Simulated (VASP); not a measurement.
SiC, 2 atoms in the cell. Symmetry: F-43m, No. 216, cubic system. The conventional cell has a = 4.313 Å, b = 4.313 Å, c = 4.313 Å, α = 90.00°, β = 90.00°, γ = 90.00°. Si (site symmetry -43m) has 4 C at 1.87 Å within 2.5 Å. Within 2.5 Å of C (site symmetry -43m) lie 4 Si at 1.87 Å.  This cell differs from its parent crystal: strained cell.

| Quantity | Value |
| --- | --- |
| Program | VASP 6.6.1 |
| Task | relaxation of the atoms |
| Functional | r2SCAN |
| Potentials or basis | VASP PAW PBE potentials, release 64 (Si, C) |
| Cutoff | 580 eV |
| k mesh | 10 × 10 × 10 |
| Occupations | gaussian, width 0.02 eV |
| Spin | no spin polarisation |
| Dipole correction | no |
| Further INCAR settings | ALGO = Normal; EDIFF = 1e-07; IBRION = 2; EDIFFG = -0.002; NSW = 60 |

Potentials or basis: VASP PAW PBE potentials, release 64 (Si, C).

Launch:

```sh
$ cat potpaw_PBE.64/Si/POTCAR potpaw_PBE.64/C/POTCAR > POTCAR
$ cp INCAR.step1 INCAR
$ mpirun -np 1 vasp_std > vasp.out
$ cp INCAR.step2 INCAR
$ mpirun -np 1 vasp_std > vasp.out
```

Hardware: 1 thread of Intel(R) Xeon(R) Processor (Emerald Rapids), with other jobs on the host.

Problem. How long does it take, and how much memory?

Solution. Run time: 29 s on 1 thread of Intel(R) Xeon(R) Processor (Emerald Rapids) (shared host), peak memory 0.14 GiB. Counts: k points 47, ion steps 1.
